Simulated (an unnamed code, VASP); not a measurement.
## Te: VASP beside the unnamed code

File POSCAR:

```
Te
1.0
   14.0000000000      0.0000000000      0.0000000000
    0.0000000000     14.4000000000      0.0000000000
    0.0000000000      0.0000000000     14.8000000000
Te
1
Direct
    0.5000000000      0.5000000000      0.5000000000
```

The input INCAR.step1:

```
ALGO = Normal
EDIFF = 1E-4
ENCUT = 520
GGA = PE
ISMEAR = -1
ISPIN = 2
ISYM = 0
LASPH = True
LCHARG = False
LREAL = False
LWAVE = True
MAGMOM = 2
NBANDS = 13
NELM = 150
PREC = Accurate
SIGMA = 0.01
```

File INCAR.step2:

```
ALGO = Normal
EDIFF = 1E-6
ENCUT = 520
ISIF = 2
ISMEAR = -1
ISPIN = 2
ISTART = 1
ISYM = 0
LASPH = True
LCHARG = False
LMIXTAU = True
LORBIT = 11
LREAL = False
LWAVE = False
MAGMOM = 2
METAGGA = R2SCAN
NBANDS = 13
NELM = 150
PREC = Accurate
SIGMA = 0.01
```

KPOINTS

```
k-points
0
Gamma
  1 1 1
```

Input for the unnamed code:

```yaml
crystal:
  lattice:
    - [14.0, 0.0, 0.0]
    - [0.0, 14.4, 0.0]
    - [0.0, 0.0, 14.8]
  atoms:
    - { symbol: Te, position: [0.5, 0.5, 0.5], spin: 2.0 }
  symmetry: { detect: false, time_reversal: true }
hamiltonian:
  xc: r2scan
  pseudopotentials:
    kind: paw
    paw:
      Te: "pseudopotentials/Te.paw"
basis:
  ecutwfc: 500
  fft_grid_basis: typed
kpoints:
  mp_grid: { grid: [1, 1, 1], shift: [0, 0, 0] }
magnetization:
  spin_polarized: true
scf:
  occupations: { method: fermi_dirac, width: 0.01 }
```

Alike in both runs: task single point; functional r2SCAN; k mesh 1 × 1 × 1; occupations fermi-dirac, width 0.01 eV; collinear spin.

|  | VASP | unnamed code |
| --- | --- | --- |
| version | VASP 6.6.1 | unnamed code |
| potentials or method | VASP PAW PBE potentials, release 64 (Te) | plane waves (500 eV) with PAW, scalar-relativistic |
| plane-wave cutoff (eV) | 520 | 500 |
| valence electrons in the cell | 6 | 16 |

VASP gave:

| Item | Value |
| --- | --- |
| gap on the k mesh at the Fermi level (eV) | 0.90 |
| net moment per atom (μB) | 2.00 |
| size of the moment on the site where the two differ most (μB) | 0.99 |

Estimate the unnamed code's values.

gap on the k mesh at the Fermi level (eV): 0.89; net moment per atom (μB): 2.00; size of the moment on the site where the two differ most (μB): 2.00.

VASP's potentials were made for PBE, not for r2SCAN. Site moments also hang on the region over which each program counts them. VASP's potentials hold 6 valence electrons a cell and the unnamed code's 16, so a difference there can come from the potentials and not from the codes. The unnamed code's warnings: close curvature not read, stability check not made.

Spin-orbit coupling is off throughout.
